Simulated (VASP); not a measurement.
**GaSb: single point with PBE+D3(BJ)**

The system is GaSb, a slab with vacuum.

```
Ga Sb
1.0
     4.34917    0.00000    0.00000
    -2.17458    3.76649    0.00000
     0.00000    0.00000   18.91029
Ga Sb
2 2
Direct
  0.33333 0.66667 0.27525
  0.44444 0.88889 0.51349
  0.66667 0.33333 0.23797
  0.77778 0.55556 0.47620
```

This cell differs from its parent crystal: layers slid over each other.

```
Program             : VASP 6.6.1
Task                : single point
Functional          : PBE
Dispersion          : D3(BJ)
Potentials or basis : VASP PAW PBE potentials, release 64 (Ga_d, Sb)
Cutoff              : 400 eV
k mesh              : 6 × 6 × 1
Occupations         : gaussian, width 0.05 eV
Spin                : no spin polarisation
```

```yaml
Largest_force: 0.142 eV/Å
Band_gap_on_the_k_mesh: 0.37 eV (least direct gap 0.50 eV)
Dispersion_energy_per_atom: -0.191 eV
```

Forces on the atoms (eV/Å):
```
Ga   0.000  0.029  0.104
Ga   0.000 -0.031  0.055
Sb   0.000 -0.081 -0.043
Sb   0.000  0.083 -0.115
```

Levels at points of the mesh, in eV from the valence-band top:
```tsv
k point	band 14	band 15	band 16	band 17	band 18	band 19	band 20	band 21	band 22	band 23
(0.00, 0.00, 0.00)	-2.40	-0.56	-0.55	-0.13	-0.13	0.37	0.78	2.35	3.62	3.66
(0.50, 0.00, 0.00)	-5.87	-1.90	-1.49	-1.36	-0.49	0.46	1.30	1.77	2.25	5.07
(0.00, 0.50, 0.00)	-5.87	-1.90	-1.47	-1.35	-0.61	0.78	1.07	1.80	2.24	5.28
```

It took 2.2 min on 1 thread of Intel(R) Xeon(R) Processor (Emerald Rapids) (shared host), peak memory 0.32 GiB.

Caveat: the cell differs from its parent crystal (layers slid over each other); semilocal functionals underestimate gaps, and a narrow one can read as zero; spin-orbit coupling is left out, which moves the levels of the heavy elements.
